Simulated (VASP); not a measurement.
# AlPt (Pm-3m) in VASP: a series of runs

AlPt is run at these levels: PBEsol+D3(BJ), LDA, r2SCAN+D4; tasks: relaxation of cell and atoms, single point.

Program: VASP 6.6.1. These are calculated values, not measurements. Logs are shortened: lines on timing, memory, paths and dates and some standing lists are left out, and cuts for length are marked.

**1. The cell of the first run**

Symmetry: Pm-3m, No. 221, cubic system. Conventional cell: a = 3.092 Å, b = 3.092 Å, c = 3.092 Å, α = 90.00°, β = 90.00°, γ = 90.00°. Within 3.5 Å of Al (site symmetry m-3m) lie 8 Pt at 2.68 Å and 6 Al at 3.09 Å. Within 3.5 Å of Pt (site symmetry m-3m) lie 8 Al at 2.68 Å and 6 Pt at 3.09 Å.

**2. Relaxation of cell and atoms, PBEsol+D3(BJ)**

The input, INCAR:

```
SYSTEM = AlPt
ALGO = Normal
EDIFF = 1E-7
EDIFFG = -0.02
ENCUT = 500
GGA = PS
GGA_COMPAT = .False.
IBRION = 2
ISIF = 3
ISMEAR = 1
IVDW = 12
LASPH = .True.
LCHARG = .False.
LREAL = .False.
LWAVE = .False.
NELM = 120
NELMIN = 4
NSW = 80
PREC = Accurate
SIGMA = 0.15
```

The input, KPOINTS:

```
k-points
0
Gamma
  13 13 13
  0 0 0
```

The input, POSCAR:

```
AlPt
1.0
    3.0915460000      0.0000000000      0.0000000000
    0.0000000000      3.0915460000      0.0000000000
    0.0000000000      0.0000000000      3.0915460000
Al Pt
1 1
Direct
    0.0000000000      0.0000000000      0.0000000000
    0.5000000000      0.5000000000      0.5000000000
```

Potentials or basis: VASP PAW PBE potentials, release 64 (Al, Pt).

The run is started by

```console
> cat potpaw_PBE.64/Al/POTCAR potpaw_PBE.64/Pt/POTCAR > POTCAR
> mpirun -np 1 vasp_std > vasp.out
```

OUTCAR:

```text
SYSTEM = AlPt
   EDIFF = 1E-7
   EDIFFG = -0.02
   ENCUT = 500
   GGA = PS
   IBRION = 2
   ISIF = 3
   ISMEAR = 1
   IVDW = 12
   LASPH = .True.
   LREAL = .False.
   NELM = 120
   NELMIN = 4
   NSW = 80
   PREC = Accurate
 IVDW          = 12

 ion  position               nearest neighbor table
   1  0.000  0.000  0.000-   2 2.68   2 2.68   2 2.68   2 2.68   2 2.68   2 2.68   2 2.68   2 2.68

   2  0.500  0.500  0.500-   1 2.68   1 2.68   1 2.68   1 2.68   1 2.68   1 2.68   1 2.68   1 2.68

  LATTYP: Found a simple cubic cell.
 ALAT       =     3.0915460000

  Lattice vectors:

 A1 = (   3.0915460000,   0.0000000000,   0.0000000000)
 A2 = (   0.0000000000,   3.0915460000,   0.0000000000)
 A3 = (   0.0000000000,   0.0000000000,   3.0915460000)

Analysis of symmetry for initial positions (statically):
=====================================================================
 Subroutine PRICEL returns:
 Original cell was already a primitive cell.

 Routine SETGRP: Setting up the symmetry group for a
 simple cubic supercell.

 Subroutine GETGRP returns: Found 48 space group operations
 (whereof 48 operations were pure point group operations)
 out of a pool of 48 trial point group operations.

The static configuration has the point symmetry O_h .

Analysis of symmetry for dynamics (positions and initial velocities):
=====================================================================
 Subroutine PRICEL returns:
 Original cell was already a primitive cell.

 Routine SETGRP: Setting up the symmetry group for a
 simple cubic supercell.

 Subroutine GETGRP returns: Found 48 space group operations
 (whereof 48 operations were pure point group operations)
 out of a pool of 48 trial point group operations.

The dynamic configuration has the point symmetry O_h .

 Subroutine INISYM returns: Found 48 space group operations
 (whereof 48 operations are pure point group operations),
 and found     1 'primitive' translations

----------------------------------------------------------------------------------------

                                     Primitive cell

  volume of cell :      29.5479

  direct lattice vectors                    reciprocal lattice vectors
     3.091546000  0.000000000  0.000000000     0.323462759  0.000000000  0.000000000
     0.000000000  3.091546000  0.000000000     0.000000000  0.323462759  0.000000000
     0.000000000  0.000000000  3.091546000     0.000000000  0.000000000  0.323462759

  length of vectors
     3.091546000  3.091546000  3.091546000     0.323462759  0.323462759  0.323462759

  position of ions in fractional coordinates (direct lattice)
     0.000000000  0.000000000  0.000000000
     0.500000000  0.500000000  0.500000000

  ion indices of the primitive-cell ions
   primitive index   ion index
                 1           1
                 2           2

[... 70 lines left out ...]
   NELM   =    120;   NELMIN=  4; NELMDL= -5     # of ELM steps
   EDIFF  = 0.1E-06   stopping-criterion for ELM
   LREAL  =      F    real-space projection
   EDIFFG = -.2E-01   stopping-criterion for IOM
   NSW    =     80    number of steps for IOM
   IBRION =      2    ionic relax: 0-MD 1-quasi-New 2-CG
   NFREE  =      1    steps in history (QN), initial steepest desc. (CG)
   ISIF   =      3    stress and relaxation
   ISYM   =      2    0-nonsym 1-usesym 2-fastsym
   POTIM  = 0.5000    time-step for ionic-motion
   TEBEG  =    0.0;   TEEND  =   0.0 temperature during run
   PSTRESS=    0.0 pullay stress
   NELECT =      13.0000    total number of electrons
   NUPDOWN=      -1.0000    fix difference up-down
   EMIN   =  10.00;   EMAX   =-10.00  energy-range for DOS
   EFERMI =   0.00;   METHOD = LEGACY
   ISMEAR =     1;   SIGMA  =   0.15  broadening in eV -4-tet -1-fermi 0-gaus
   EFERMI_NEDOS =   21; number of points for ismear=-14 and -15
   IALGO  =     38    algorithm
   IMIX   =      4    mixing-type and parameters
     AMIX     =   0.40;   BMIX     =  1.00
     AMIX_MAG =   1.60;   BMIX_MAG =  1.00
  volume/ion in A,a.u.               =      14.77        99.70
  Fermi-wavevector in a.u.,A,eV,Ry     =   1.245127  2.352948 21.093665  1.550341
  Thomas-Fermi vector in A             =   2.379363
   LORBIT       =      0    0 simple, 1 ext, 2 COOP (PROOUT), +10 PAW based schemes
   GGA     = PS    functional components
   LHFCALC =     F    Hartree Fock is set to
   AEXX    =    0.0000 exact exchange contribution
   IVDW    =    12    specifies the selected vdW correction
   LEPSILON=     F    determine dielectric tensor
   LRPA    =     F    only Hartree local field effects (RPA)
 conjugate gradient relaxation of ions
 non-spin polarized calculation
 Methfessel and Paxton  Order N= 1 SIGMA  =   0.15
  energy-cutoff  :      500.00
  volume of cell :       29.55
 maximum number of plane-waves:       761
 NGX is ok and might be reduce to    24

--------------------------------------- Ionic step        1  -------------------------------------------

 number of electron      12.9999997 magnetization

 Free energy of the ion-electron system (eV)
  ---------------------------------------------------
  ext. energy  EPLUGINS =         0.00000000
  ---------------------------------------------------
  free energy    TOTEN  =       -12.92104662 eV

  energy without entropy =      -12.92124596  energy(sigma->0) =      -12.92111306

------------------------ aborting loop because EDIFF is reached ----------------------------------------

 Edisp (eV)   -1.07401

 E8    (eV) :    -0.7300
[... 111 lines left out ...]
--------------------------------------- Ionic step        4  -------------------------------------------

 number of electron      13.0000002 magnetization

 Free energy of the ion-electron system (eV)
  ---------------------------------------------------
  ext. energy  EPLUGINS =         0.00000000
  ---------------------------------------------------
  free energy    TOTEN  =       -12.92084602 eV

  energy without entropy =      -12.92073199  energy(sigma->0) =      -12.92080801

 E-fermi :  11.6192     XC(G=0): -12.5031

 val. band max:       11.6010900657   @ k =   0.4615   0.3077   0.3077
 cond. band min:      11.6398490316   @ k =   0.3846   0.2308   0.1538
 fundamental gap:      0.0387589659
 Fermi energy:        11.6191804711

 k-point     1 :       0.0000    0.0000    0.0000
  band No.  band energies     occupation
      1      -0.5432      2.00000
      2       5.5319      2.00000
      3       5.5319      2.00000
      4       8.8142      2.00000
      5       8.8142      2.00000
      6       8.8142      2.00000
      7      15.5526      0.00000
      8      15.5526      0.00000
      9      15.5526      0.00000
     10      20.8574      0.00000
[... 287 lines left out ...]
 k-point    24 :       0.3846    0.3077    0.0000
  band No.  band energies     occupation
      1       3.1977      2.00000
      2       4.9820      2.00000
      3       7.0673      2.00000
      4       7.5111      2.00000
      5       7.6417      2.00000
      6       7.9814      2.00000
      7      11.2743      2.00541
      8      14.0803     -0.00000
      9      17.2612      0.00000
     10      20.7397      0.00000

 [... further k-points ...]

------------------------ aborting loop because EDIFF is reached ----------------------------------------

 Edisp (eV)   -1.14192

 E8    (eV) :    -0.7761
[... 25 lines left out ...]
  FREE ENERGIE OF THE ION-ELECTRON SYSTEM (eV)
  ---------------------------------------------------
  free  energy   TOTEN  =       -14.0627696817 eV

  energy  without entropy=      -14.0626556521  energy(sigma->0) =      -14.06273167

 reached required accuracy - stopping structural energy minimisation
```

OSZICAR:

```text
N       E                     dE             d eps       ncg     rms          rms(c)
DAV:   1     0.418549542229E+02    0.41855E+02   -0.56072E+03  1744   0.104E+03
[... 35 lines left out ...]
       N       E                     dE             d eps       ncg     rms          rms(c)
DAV:   1    -0.129211208572E+02    0.13658E-02   -0.50889E-03  1716   0.777E-01    0.116E-01
DAV:   2    -0.129208505540E+02    0.27030E-03   -0.16177E-03  1708   0.369E-01    0.253E-02
DAV:   3    -0.129208463309E+02    0.42231E-05   -0.18627E-05  1708   0.444E-02    0.147E-02
DAV:   4    -0.129208457458E+02    0.58509E-06   -0.48145E-06  1762   0.130E-02    0.324E-03
DAV:   5    -0.129208459242E+02   -0.17840E-06   -0.21131E-07  1294   0.408E-03    0.135E-03
DAV:   6    -0.129208460200E+02   -0.95752E-07   -0.30078E-08   852   0.165E-03
   4 F= -.14062770E+02 E0= -.14062732E+02  d E =-.677106E-01
```

CONTCAR:

```text
AlPt
   1.00000000000000
     3.0295307230548119   -0.0000000000000000   -0.0000000000000000
     0.0000000000000000    3.0295307230548119   -0.0000000000000000
     0.0000000000000000    0.0000000000000000    3.0295307230548119
  Al              Pt
     1     1
Direct
     0.0000000000000000    0.0000000000000000    0.0000000000000000
     0.5000000000000000    0.5000000000000000    0.5000000000000000

  0.00000000E+00  0.00000000E+00  0.00000000E+00
  0.00000000E+00  0.00000000E+00  0.00000000E+00
```

It took 33 s on 1 thread of Intel Xeon 8481C, shared host; peak memory 0.18 GiB.

What came out:

```
Free energy                           : -14.0628 eV
Relaxed volume                        : 13.90 Å³/atom
Relaxed cell                          : a = 3.030 Å, b = 3.030 Å, c = 3.030 Å, α = 90.00°, β = 90.00°, γ = 90.00°
Space group after relaxing (to 0.1 Å) : Pm-3m (No. 221)
Energy gained by relaxing             : 33.9 meV/atom
Ionic steps                           : 4
Pressure after relaxing               : -0.1 GPa
Band gap on the k mesh                : zero (an odd number of electrons rules out a gap without spin polarisation)
Dispersion energy per atom            : -0.571 eV
```

The path:
```csv
step,energy change (eV),largest force (eV/Å),pressure (GPa),volume (Å³)
1,0.0000,0.0000,-11.69,29.55
2,0.1377,0.0000,27.49,25.17
3,-0.0677,0.0000,-0.38,27.85
4,-0.0677,0.0000,-0.05,27.81
```

Final structure:
```xyz
2
Lattice="3.0295 0.0000 0.0000 0.0000 3.0295 0.0000 0.0000 0.0000 3.0295" Properties=species:S:1:pos:R:3 pbc="T T T"
Al    0.0000    0.0000    0.0000
Pt    1.5148    1.5148    1.5148
```

Levels at points of the mesh, in eV from the Fermi level:
```csv
k point,band 4,band 5,band 6,band 7,band 8,band 9
"(0.00, 0.00, 0.00)",-2.80,-2.80,-2.80,3.93,3.93,3.93
```

Caveat: the PAW data sets were made with another functional, which shifts forces and pressure a little; spin-orbit coupling is left out, which moves the levels of the heavy elements.

**3. Single point, PBEsol+D3(BJ)**

This run uses another cell than the first one, of 13.90 Å³/atom.

The input, INCAR:

```
PREC = Accurate
ENCUT = 500
EDIFF = 1E-6
ISMEAR = 1
SIGMA = 0.15
LREAL = F
LASPH = T
NELM = 120
ALGO = Normal
ISIF = 2
LWAVE = F
LCHARG = T
GGA = PS
IVDW = 12
LELF = T
LVHAR = T
NBANDS = 14
GGA_COMPAT = F
```

The input, KPOINTS:

```
regular mesh
0
Gamma
  13 13 13
```

The input, POSCAR:

```
AlPt
1.0
    3.0293655880      0.0000000000      0.0000000000
    0.0000000000      3.0293655880      0.0000000000
    0.0000000000      0.0000000000      3.0293655880
Al Pt
1 1
Direct
    0.0000000000      0.0000000000      0.0000000000
    0.5000000000      0.5000000000      0.5000000000
```

Potentials or basis: VASP PAW PBE potentials, release 64 (Al, Pt).

The run is started by

```console
> cat potpaw_PBE.64/Al/POTCAR potpaw_PBE.64/Pt/POTCAR > POTCAR
> mpirun -np 1 vasp_std > vasp.out
```

Wall time 20 s (1 thread of Intel Xeon 8481C, shared host); peak memory 0.17 GiB.

The run converged. Its results:

- Free energy: -14.0620 eV
- Pressure: 0.0 GPa
- Band gap on the k mesh: zero (an odd number of electrons rules out a gap without spin polarisation)
- Dispersion energy per atom: -0.571 eV

Levels at points of the mesh, in eV from the Fermi level:
| k point | band 4 | band 5 | band 6 | band 7 | band 8 | band 9 |
| --- | --- | --- | --- | --- | --- | --- |
| (0.00, 0.00, 0.00) | -2.81 | -2.81 | -2.81 | 3.93 | 3.93 | 3.93 |

Caveat: the PAW data sets were made with another functional, which shifts forces and pressure a little; spin-orbit coupling is left out, which moves the levels of the heavy elements.

**4. Relaxation of cell and atoms, LDA**

The input, INCAR:

```
ALGO = Normal ; EDIFF = 1E-7
EDIFFG = -0.02 ; ENCUT = 500
GGA = CA ; GGA_COMPAT = F
IBRION = 2 ; ISIF = 3
ISMEAR = 1 ; LASPH = T
LCHARG = F ; LREAL = F
LWAVE = F ; NELM = 120
NELMIN = 4 ; NSW = 80
PREC = Accurate ; SIGMA = 0.15
```

The input, KPOINTS:

```
k-points
0
Gamma
  13 13 13
```

The input, POSCAR:

```
AlPt
1.0
    3.0915460000      0.0000000000      0.0000000000
    0.0000000000      3.0915460000      0.0000000000
    0.0000000000      0.0000000000      3.0915460000
Al Pt
1 1
Direct
    0.0000000000      0.0000000000      0.0000000000
    0.5000000000      0.5000000000      0.5000000000
```

Potentials or basis: VASP PAW LDA potentials, release 64 (Al, Pt).

The run is started by

```console
> cat potpaw_LDA.64/Al/POTCAR potpaw_LDA.64/Pt/POTCAR > POTCAR
> mpirun -np 1 vasp_std > vasp.out
```

Run time: 34 s. Hardware: 1 thread of Intel Xeon (Emerald Rapids), shared host; peak memory 0.16 GiB.

It converged, with:

```
Free energy                           : -13.6043 eV
Relaxed volume                        : 14.07 Å³/atom
Relaxed cell                          : a = 3.042 Å, b = 3.042 Å, c = 3.042 Å, α = 90.00°, β = 90.00°, γ = 90.00°
Space group after relaxing (to 0.1 Å) : Pm-3m (No. 221)
Energy gained by relaxing             : 21.5 meV/atom
Ionic steps                           : 4
Pressure after relaxing               : 0.0 GPa
Band gap on the k mesh                : zero (an odd number of electrons rules out a gap without spin polarisation)
```

The path:
```csv
step,energy change (eV),largest force (eV/Å),pressure (GPa),volume (Å³)
1,0.0000,0.0000,-9.31,29.55
2,0.0798,0.0000,20.02,26.03
3,-0.0429,0.0000,-0.24,28.17
4,-0.0429,0.0000,-0.02,28.14
```

Final structure:
```xyz
2
Lattice="3.0417 0.0000 0.0000 0.0000 3.0417 0.0000 0.0000 0.0000 3.0417" Properties=species:S:1:pos:R:3 pbc="T T T"
Al    0.0000    0.0000    0.0000
Pt    1.5209    1.5209    1.5209
```

Levels at points of the mesh, in eV from the Fermi level:
| k point | band 2 | band 3 | band 4 | band 5 | band 6 | band 7 | band 8 | band 9 | band 10 |
| --- | --- | --- | --- | --- | --- | --- | --- | --- | --- |
| (0.00, 0.00, 0.00) | -5.98 | -5.98 | -2.78 | -2.78 | -2.78 | 3.89 | 3.89 | 3.89 | 9.26 |

Caveat: spin-orbit coupling is left out, which moves the levels of the heavy elements.

**5. Single point, LDA**

This run uses another cell than the first one, of 14.03 Å³/atom.

The input, INCAR:

```
SYSTEM = AlPt
PREC     = Accurate       ! precision mode
ENCUT    = 500            ! plane-wave cutoff, eV
EDIFF    = 1E-6           ! SCF threshold, eV
ISMEAR   = 1              ! smearing method
SIGMA    = 0.15           ! smearing width, eV
LREAL    = .FALSE.        ! projectors in reciprocal space
LASPH    = .TRUE.         ! aspherical terms in the spheres
NELM     = 120            ! most SCF steps
ALGO     = Normal         ! electronic algorithm
ISIF     = 2              ! what is computed and relaxed
LWAVE    = .FALSE.        ! write WAVECAR
LCHARG   = .TRUE.         ! write CHGCAR
LELF     = .TRUE.         ! ELF
LVHAR    = .TRUE.       
NBANDS   = 14             ! bands
GGA_COMPAT= .FALSE.
```

The input, KPOINTS:

```
Automatic mesh
0
G
  13 13 13
  0 0 0
```

The input, POSCAR:

```
AlPt
1.0
    3.0385862847      0.0000000000      0.0000000000
    0.0000000000      3.0385862847      0.0000000000
    0.0000000000      0.0000000000      3.0385862847
Al Pt
1 1
Direct
    0.0000000000      0.0000000000      0.0000000000
    0.5000000000      0.5000000000      0.5000000000
```

The run is started by

```console
> cat potpaw_LDA.64/Al/POTCAR potpaw_LDA.64/Pt/POTCAR > POTCAR
> mpirun -np 1 vasp_std > vasp.out
```

It took 22 s on 1 thread of Intel Xeon 8481C, shared host; peak memory 0.15 GiB.

Results (log left out):

* Free energy: -13.6034 eV
* Pressure: 0.7 GPa
* Band gap on the k mesh: zero (an odd number of electrons rules out a gap without spin polarisation)

Levels at points of the mesh, in eV from the Fermi level:
| k point | band 4 | band 5 | band 6 | band 7 | band 8 | band 9 |
| --- | --- | --- | --- | --- | --- | --- |
| (0.00, 0.00, 0.00) | -2.79 | -2.79 | -2.79 | 3.89 | 3.89 | 3.89 |

Caveat: spin-orbit coupling is left out, which moves the levels of the heavy elements.

(Part 1 of 2 ends here.)

The gap in the log of VASP goes by the Fermi energy; the results here count the filled bands.